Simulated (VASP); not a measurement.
Set up this calculation in VASP 6.6.1, as the native input.

* Task: single point
* Functional: PBE
* Dispersion: D3(BJ)
* Potentials or basis: VASP PAW PBE potentials, release 64 (B, N, H)
* Cutoff: 520 eV
* k mesh: 2 × 2 × 1
* Occupations: gaussian, width 0.02 eV
* Spin: collinear spin
* Starting moments: [0.0, 0.0, 0.0, 0.0, 0.0, 0.0, 0.0, 0.0, 0.0, 0.0, 0.0, 0.0, 0.0, 0.0, 0.0, 0.0, 0.0, 0.0, 1.0] μB
* Dipole correction: no
* Further INCAR settings: ALGO = Normal; EDIFF = 1e-06; NBANDS = 56; NELMDL = -8

The structure of B9HN9 lies in POSCAR:

```
B9HN9
1.0
    7.5300000000      0.0000000000      0.0000000000
   -3.7650000000      6.5211710000      0.0000000000
    0.0000000000      0.0000000000     11.0000000000
B N H
9 9 1
Direct
    0.0015234401      0.0034048445      0.0870678624
    0.0019448117      0.3373613415      0.1098536676
    0.0015286202      0.6708825188      0.0870316946
    0.3352708984      0.0040125865      0.0885665015
    0.3358803606      0.3377506300      0.0870330931
    0.3358825933      0.6708818277      0.0870323339
    0.6684109760      0.0034048937      0.0870674685
    0.6683991375      0.3377506988      0.0870320818
    0.6686044551      0.6706796923      0.0834440218
    0.2240886561      0.1151926524      0.0887134386
    0.2267671486      0.4497584511      0.0893310969
    0.2240884811      0.7816477979      0.0886923242
    0.5576335410      0.1151928233      0.0887127870
    0.5575454920      0.4485619458      0.0836506952
    0.5575510538      0.7817395454      0.0836736452
    0.8895259825      0.1125224991      0.0894193731
    0.8895204957      0.4497587129      0.0893280164
    0.8907180439      0.7817397880      0.0836720208
    0.0020705123      0.3376311505      0.2352234773
```

These files were run (other wordings do the same):

INCAR

```
SYSTEM = B9HN9
  PREC = Accurate
  ENCUT = 520
  EDIFF = 1E-6
  ISMEAR = 0
  SIGMA = 0.02
  LREAL = .False.
  LASPH = .True.
  NELM = 200
  ALGO = Normal
  ISIF = 2
  LWAVE = .False.
  LCHARG = .False.
  ISPIN = 2
  MAGMOM = 0 0 0 0 0 0 0 0 0 0 0 0 0 0 0 0 0 0 1
  LORBIT = 11
  GGA = PE
  IVDW = 12
  NBANDS = 56
  GGA_COMPAT = .False.
  NELMDL = -8
```

KPOINTS

```
regular mesh
0
Gamma
  2 2 1
  0 0 0
```

Potentials or basis: VASP PAW PBE potentials, release 64 (B, N, H).

Command:

```console
$ cat potpaw_PBE.64/B/POTCAR potpaw_PBE.64/N/POTCAR potpaw_PBE.64/H/POTCAR > POTCAR
$ mpirun -np 1 vasp_std > vasp.out
```

It gave:

- Largest force: 0.010 eV/Å
- Band gap on the k mesh: 0.80 eV (least direct gap 0.97 eV)
- Net moment: 1.00 μB per cell
- Site moments: B -0.00, +0.00 (each value once); N +0.02, +0.10, +0.01 (each value once); H +0.22 μB
- Valence electrons inside the program's atomic spheres: B 2.17, 2.14, 2.16 (each value once); N 4.01, 3.99, 4.02 (each value once); H 0.50
- Dispersion energy per atom: -0.076 eV

Caveat: the k points lie up to 0.48 Å⁻¹ apart; there is no dipole correction, which matters where the two faces differ.

Run time: 6.5 min on 1 thread of Oxide Virtual Turin-like Processor, with other jobs on the host, peak memory 0.82 GiB.
